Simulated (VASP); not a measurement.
# MgO (Fm-3m) in VASP: a series of runs

MgO is run at these levels: PBEsol; tasks: single point, relaxation of cell and atoms.

All numbers are computed with VASP 6.6.1; they aren't measurements. Logs are shortened: lines on timing, memory, paths and dates and some standing lists are left out, and cuts for length are marked.

## Step 1: The cell of the first run

Symmetry: Fm-3m, No. 225, cubic system. Conventional cell: a = 4.215 Å, b = 4.215 Å, c = 4.215 Å, α = 90.00°, β = 90.00°, γ = 90.00°. Within 2.8 Å of Mg (site symmetry m-3m) lie 6 O at 2.11 Å. Within 2.8 Å of O (site symmetry m-3m) lie 6 Mg at 2.11 Å.

## Step 2: Single point, PBEsol

File INCAR:

```
ALGO = Normal
EDIFF = 1E-6
ENCUT = 600
GGA = PS
GGA_COMPAT = False
ISIF = 2
ISMEAR = 0
LASPH = True
LCHARG = False
LREAL = False
LWAVE = False
NBANDS = 11
NELM = 120
PREC = Accurate
SIGMA = 0.02
```

File KPOINTS:

```
k-points
0
Gamma
  10 10 10
```

File POSCAR:

```
MgO
1.0
    0.0000000000      2.1075221072      2.1075221072
    2.1075221072      0.0000000000      2.1075221072
    2.1075221072      2.1075221072      0.0000000000
Mg O
1 1
Direct
    0.0000000000      0.0000000000      0.0000000000
    0.5000000000      0.5000000000      0.5000000000
```

Potentials or basis: VASP PAW PBE potentials, release 64 (Mg, O).

Launch:

```console
> cat potpaw_PBE.64/Mg/POTCAR potpaw_PBE.64/O/POTCAR > POTCAR
> mpirun -np 1 vasp_std > vasp.out
```

OUTCAR:

```text
EDIFF = 1E-6
   ENCUT = 600
   GGA = PS
   ISIF = 2
   ISMEAR = 0
   LASPH = True
   LREAL = False
   NELM = 120
   PREC = Accurate

 ion  position               nearest neighbor table
   1  0.000  0.000  0.000-   2 2.11   2 2.11   2 2.11   2 2.11   2 2.11   2 2.11
   2  0.500  0.500  0.500-   1 2.11   1 2.11   1 2.11   1 2.11   1 2.11   1 2.11

  LATTYP: Found a face centered cubic cell.
 ALAT       =     4.2150442144

  Lattice vectors:

 A1 = (   0.0000000000,   2.1075221072,   2.1075221072)
 A2 = (   2.1075221072,   0.0000000000,   2.1075221072)
 A3 = (   2.1075221072,   2.1075221072,   0.0000000000)

Analysis of symmetry for initial positions (statically):
=====================================================================
 Subroutine PRICEL returns:
 Original cell was already a primitive cell.

 Routine SETGRP: Setting up the symmetry group for a
 face centered cubic supercell.

 Subroutine GETGRP returns: Found 48 space group operations
 (whereof 48 operations were pure point group operations)
 out of a pool of 48 trial point group operations.

The static configuration has the point symmetry O_h .

Analysis of symmetry for dynamics (positions and initial velocities):
=====================================================================
 Subroutine PRICEL returns:
 Original cell was already a primitive cell.

 Routine SETGRP: Setting up the symmetry group for a
 face centered cubic supercell.

 Subroutine GETGRP returns: Found 48 space group operations
 (whereof 48 operations were pure point group operations)
 out of a pool of 48 trial point group operations.

The dynamic configuration has the point symmetry O_h .

 Subroutine INISYM returns: Found 48 space group operations
 (whereof 48 operations are pure point group operations),
 and found     1 'primitive' translations

----------------------------------------------------------------------------------------

                                     Primitive cell

  volume of cell :      18.7217

  direct lattice vectors                    reciprocal lattice vectors
     0.000000000  2.107522107  2.107522107    -0.237245435  0.237245435  0.237245435
     2.107522107  0.000000000  2.107522107     0.237245435 -0.237245435  0.237245435
     2.107522107  2.107522107  0.000000000     0.237245435  0.237245435 -0.237245435

  length of vectors
     2.980486347  2.980486347  2.980486347     0.410921148  0.410921148  0.410921148

  position of ions in fractional coordinates (direct lattice)
     0.000000000  0.000000000  0.000000000
     0.500000000  0.500000000  0.500000000

  ion indices of the primitive-cell ions
   primitive index   ion index
                 1           1
                 2           2

----------------------------------------------------------------------------------------

 KPOINTS: k-points

Automatic generation of k-mesh.
 Grid dimensions read from file:
 generate k-points for:   10   10   10

 Generating k-lattice:

  Cartesian coordinates                     Fractional coordinates (reciprocal lattice)
    -0.023724544  0.023724544  0.023724544     0.100000000  0.000000000  0.000000000
     0.023724544 -0.023724544  0.023724544     0.000000000  0.100000000  0.000000000
     0.023724544  0.023724544 -0.023724544     0.000000000  0.000000000  0.100000000

  Length of vectors
     0.041092115  0.041092115  0.041092115

  Shift w.r.t. Gamma in fractional coordinates (k-lattice)
     0.000000000  0.000000000  0.000000000

 Subroutine IBZKPT returns following result:
 ===========================================

 Found     47 irreducible k-points:

 Following reciprocal coordinates:
            Coordinates               Weight
  0.000000  0.000000  0.000000      1.000000
  0.100000  0.000000  0.000000      8.000000
  0.200000  0.000000  0.000000      8.000000
  0.300000  0.000000  0.000000      8.000000
  0.400000  0.000000  0.000000      8.000000
  0.500000  0.000000  0.000000      4.000000
[... 16 lines left out ...]
  0.300000  0.300000  0.000000      6.000000
  0.400000  0.300000  0.000000     24.000000
 [... further k-points ...]
   k-points           NKPTS =     47   k-points in BZ     NKDIM =     47   number of bands    NBANDS=     11
   number of dos      NEDOS =    301   number of ions     NIONS =      2
   total plane-waves  NPLWV =  13824
   dimension x,y,z NGX =    24 NGY =   24 NGZ =   24
   dimension x,y,z NGXF=    48 NGYF=   48 NGZF=   48
   ions per type =               1   1
   NGX,Y,Z   is equivalent  to a cutoff of  13.39, 13.39, 13.39 a.u.
   NGXF,Y,Z  is equivalent  to a cutoff of  26.77, 26.77, 26.77 a.u.
 SYSTEM =  unknown system
   PREC   = accura    normal or accurate (medium, high low for compatibility)
   ISTART =      0    job   : 0-new  1-cont  2-samecut
   ICHARG =      2    charge: 1-file 2-atom 10-const
   ISPIN  =      1    spin polarized calculation?
   LNONCOLLINEAR =      F non collinear calculations
   LSORBIT =      F    spin-orbit coupling
   LASPH  =      T    aspherical Exc in radial PAW
   ENCUT  =  600.0 eV  44.10 Ry    6.64 a.u.   5.95  5.95  5.95*2*pi/ulx,y,z
   NELM   =    120;   NELMIN=  2; NELMDL= -5     # of ELM steps
   EDIFF  = 0.1E-05   stopping-criterion for ELM
   LREAL  =      F    real-space projection
   EDIFFG = 0.1E-04   stopping-criterion for IOM
   NSW    =      0    number of steps for IOM
   IBRION =     -1    ionic relax: 0-MD 1-quasi-New 2-CG
   NFREE  =      0    steps in history (QN), initial steepest desc. (CG)
   ISIF   =      2    stress and relaxation
   ISYM   =      2    0-nonsym 1-usesym 2-fastsym
   POTIM  = 0.5000    time-step for ionic-motion
   TEBEG  =    0.0;   TEEND  =   0.0 temperature during run
   PSTRESS=    0.0 pullay stress
   NELECT =       8.0000    total number of electrons
   NUPDOWN=      -1.0000    fix difference up-down
   EMIN   =  10.00;   EMAX   =-10.00  energy-range for DOS
   EFERMI =   0.00;   METHOD = LEGACY
   ISMEAR =     0;   SIGMA  =   0.02  broadening in eV -4-tet -1-fermi 0-gaus
   EFERMI_NEDOS =   21; number of points for ismear=-14 and -15
   IALGO  =     38    algorithm
   IMIX   =      4    mixing-type and parameters
     AMIX     =   0.40;   BMIX     =  1.00
     AMIX_MAG =   1.60;   BMIX_MAG =  1.00
  volume/ion in A,a.u.               =       9.36        63.17
  Fermi-wavevector in a.u.,A,eV,Ry     =   1.233075  2.330173 20.687291  1.520473
  Thomas-Fermi vector in A             =   2.367819
   LORBIT       =      0    0 simple, 1 ext, 2 COOP (PROOUT), +10 PAW based schemes
   GGA     = PS    functional components
   LHFCALC =     F    Hartree Fock is set to
   AEXX    =    0.0000 exact exchange contribution
   IVDW    =     0    specifies the selected vdW correction
   LEPSILON=     F    determine dielectric tensor
   LRPA    =     F    only Hartree local field effects (RPA)
 non-spin polarized calculation
 Gauss-broadening in eV      SIGMA  =   0.02
  energy-cutoff  :      600.00
  volume of cell :       18.72
 maximum number of plane-waves:       636
   NGX = 11   NGY = 11   NGZ = 11

 number of electron       8.0000005 magnetization

 Free energy of the ion-electron system (eV)
  ---------------------------------------------------
  ext. energy  EPLUGINS =         0.00000000
  ---------------------------------------------------
  free energy    TOTEN  =       -12.51539045 eV

  energy without entropy =      -12.51539045  energy(sigma->0) =      -12.51539045

 E-fermi :   3.1405     XC(G=0): -11.2997

 val. band max:        3.0495930116   @ k =   0.0000   0.0000   0.0000
 cond. band min:       7.6646918722   @ k =   0.0000   0.0000   0.0000
 fundamental gap:      4.6150988606
 Fermi energy:         3.1405365608

 k-point     1 :       0.0000    0.0000    0.0000
  band No.  band energies     occupation
      1     -14.1444      2.00000
      2       3.0496      2.00000
      3       3.0496      2.00000
      4       3.0496      2.00000
      5       7.6647      0.00000
      6      18.6720      0.00000
      7      18.6720      0.00000
      8      18.6720      0.00000
      9      22.5084      0.00000
     10      24.3900      0.00000
     11      24.3900      0.00000

 k-point     2 :       0.1000    0.0000    0.0000
  band No.  band energies     occupation
      1     -14.0372      2.00000
      2       2.3864      2.00000
      3       2.9811      2.00000
      4       2.9811      2.00000
      5       8.2992      0.00000
      6      17.4109      0.00000
      7      18.9127      0.00000
      8      18.9127      0.00000
      9      23.6623      0.00000
     10      23.6624      0.00000
     11      24.1846      0.00000

 k-point     3 :       0.2000    0.0000    0.0000
  band No.  band energies     occupation
      1     -13.7420      2.00000
      2       1.0506      2.00000
      3       2.8078      2.00000
      4       2.8078      2.00000
      5       9.4922      0.00000
      6      15.9034      0.00000
      7      19.4010      0.00000
      8      19.4010      0.00000
      9      22.9665      0.00000
     10      22.9665      0.00000
     11      25.1382      0.00000

 k-point     4 :       0.3000    0.0000    0.0000
  band No.  band energies     occupation
      1     -13.3426      2.00000
      2      -0.2835      2.00000
      3       2.6044      2.00000
      4       2.6044      2.00000
      5      10.4076      0.00000
      6      15.2390      0.00000
      7      19.5271      0.00000
      8      19.5271      0.00000
      9      23.3984      0.00000
     10      23.3984      0.00000
     11      24.5410      0.00000

 k-point     5 :       0.4000    0.0000    0.0000
  band No.  band energies     occupation
      1     -12.9838      2.00000
      2      -1.2593      2.00000
      3       2.4474      2.00000
      4       2.4474      2.00000
      5      10.7408      0.00000
      6      15.3529      0.00000
      7      19.3182      0.00000
      8      19.3182      0.00000
      9      23.9857      0.00000
     10      24.6372      0.00000
     11      24.6372      0.00000
[... 211 lines left out ...]
 k-point    21 :      -0.3000    0.2000    0.0000
  band No.  band energies     occupation
      1     -12.9039      2.00000
      2      -0.6639      2.00000
      3       1.2161      2.00000
      4       2.3893      2.00000
      5      12.1813      0.00000
      6      14.8205      0.00000
      7      17.1094      0.00000
      8      20.2329      0.00000
      9      23.1424      0.00000
     10      23.9533      0.00000
     11      27.9559      0.00000

 k-point    22 :      -0.2000    0.2000    0.0000
  band No.  band energies     occupation
      1     -13.2238      2.00000
      2      -0.0840      2.00000
      3       1.6927      2.00000
      4       2.6009      2.00000
      5      11.3780      0.00000
      6      14.7767      0.00000
      7      18.0214      0.00000
      8      20.6954      0.00000
      9      21.3466      0.00000
     10      24.2357      0.00000
     11      27.7084      0.00000

 k-point    23 :       0.3000    0.3000    0.0000
  band No.  band energies     occupation
      1     -13.1365      2.00000
      2      -0.1409      2.00000
      3       2.1013      2.00000
      4       2.1013      2.00000
      5      11.7952      0.00000
      6      13.2837      0.00000
      7      17.3353      0.00000
      8      20.8218      0.00000
      9      20.8218      0.00000
     10      27.0508      0.00000
     11      30.2959      0.00000

 k-point    24 :       0.4000    0.3000    0.0000
  band No.  band energies     occupation
      1     -12.8839      2.00000
      2      -0.5704      2.00000
      3       1.7296      2.00000
      4       1.9528      2.00000
      5      12.4973      0.00000
      6      13.0490      0.00000
      7      16.5076      0.00000
      8      21.0669      0.00000
      9      21.2710      0.00000
     10      27.7872      0.00000
     11      29.8989      0.00000

 [... further k-points ...]

------------------------ aborting loop because EDIFF is reached ----------------------------------------

  FORCE on cell =-STRESS in cart. coord.  units (eV):
  Direction    XX          YY          ZZ          XY          YZ          ZX
  --------------------------------------------------------------------------------------
  -------------------------------------------------------------------------------------
  Total       -0.0966925     -0.0966925     -0.0966925     -0.0000000     -0.0000000      0.0000000
  in kB       -8.2747909     -8.2747909     -8.2747909     -0.0000000     -0.0000000      0.0000000
  external PRESSURE =      -8.2747909 kB  Pullay stress =       0.0000000 kB

 VOLUME and BASIS-vectors are now :
 -----------------------------------------------------------------------------
  energy-cutoff  :      600.00
  volume of cell :       18.72
      direct lattice vectors                 reciprocal lattice vectors
     0.000000000  2.107522107  2.107522107    -0.237245435  0.237245435  0.237245435
     2.107522107  0.000000000  2.107522107     0.237245435 -0.237245435  0.237245435
     2.107522107  2.107522107  0.000000000     0.237245435  0.237245435 -0.237245435

 POSITION                                       TOTAL-FORCE (eV/Angst)
 -----------------------------------------------------------------------------------
      0.00000      0.00000      0.00000         0.000000      0.000000      0.000000
      2.10752      2.10752      2.10752        -0.000000     -0.000000      0.000000
 -----------------------------------------------------------------------------------
    total drift:                               -0.000000     -0.000000      0.000000

  FREE ENERGIE OF THE ION-ELECTRON SYSTEM (eV)
  ---------------------------------------------------
  free  energy   TOTEN  =       -12.5153904542 eV

  energy  without entropy=      -12.5153904542  energy(sigma->0) =      -12.51539045
```

It used 7.1 s of CPU time on 1 thread of Intel Xeon 8481C, on a shared host.

What came out:

```
Free energy            : -12.5154 eV
Pressure               : -0.8 GPa
Band gap on the k mesh : 4.62 eV
```

Caveat: the PAW data sets were made with another functional, which shifts forces and pressure a little.

(Continued in part 2 of 2.)
